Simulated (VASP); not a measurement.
Here is a VASP 6.6.1 calculation.

File INCAR:

```
PREC     = Accurate       # precision mode
ENCUT    = 600            # plane-wave cutoff, eV
EDIFF    = 1E-6           # SCF threshold, eV
ISMEAR   = 0              # smearing method
SIGMA    = 0.02           # smearing width, eV
LREAL    = False          # projectors in reciprocal space
LASPH    = True           # aspherical terms in the spheres
NELM     = 120            # most SCF steps
ALGO     = Normal         # electronic algorithm
ISIF     = 2              # what is computed and relaxed
LWAVE    = False          # write WAVECAR
LCHARG   = False          # write CHGCAR
GGA      = CA             # functional
NBANDS   = 16             # bands
GGA_COMPAT= False
```

KPOINTS

```
Automatic mesh
0
Gamma
  9 9 6
```

Contents of POSCAR:

```
AlN
1.0
    3.1176862317      0.0000000000      0.0000000000
   -1.5588431158      2.6999954777      0.0000000000
    0.0000000000      0.0000000000      4.9969809636
Al N
2 2
Direct
    0.6666666667      0.3333333333      0.4991735558
    0.3333333333      0.6666666667      0.9991735558
    0.6666666667      0.3333333333      0.8808264442
    0.3333333333      0.6666666667      0.3808264442
```

Potentials or basis: VASP PAW LDA potentials, release 64 (Al, N).

Run with:

```bash
$ cat potpaw_LDA.64/Al/POTCAR potpaw_LDA.64/N/POTCAR > POTCAR
$ mpirun -np 1 vasp_std > vasp.out
```

Question: Estimate the band gap on the k mesh.

Answer: 4.17 eV.

Question: Estimate the pressure.

Answer: -5.4 GPa.

Question: What does it give for the largest force?

Answer: 0.008 eV/Å.

Forces in eV/Å, atoms in the order of the input:
```
Al   0.000  0.000  0.008
Al   0.000  0.000  0.008
N    0.000  0.000 -0.008
N    0.000  0.000 -0.008
```

Caveat: the cell stands under tension. A k mesh can miss the band edges.

Cost: the LDA single point behind this (4 atoms in its input) needed 23 s (wall time) on one MPI rank of Intel Xeon (Emerald Rapids). The host was shared with other jobs, which can slow a run.
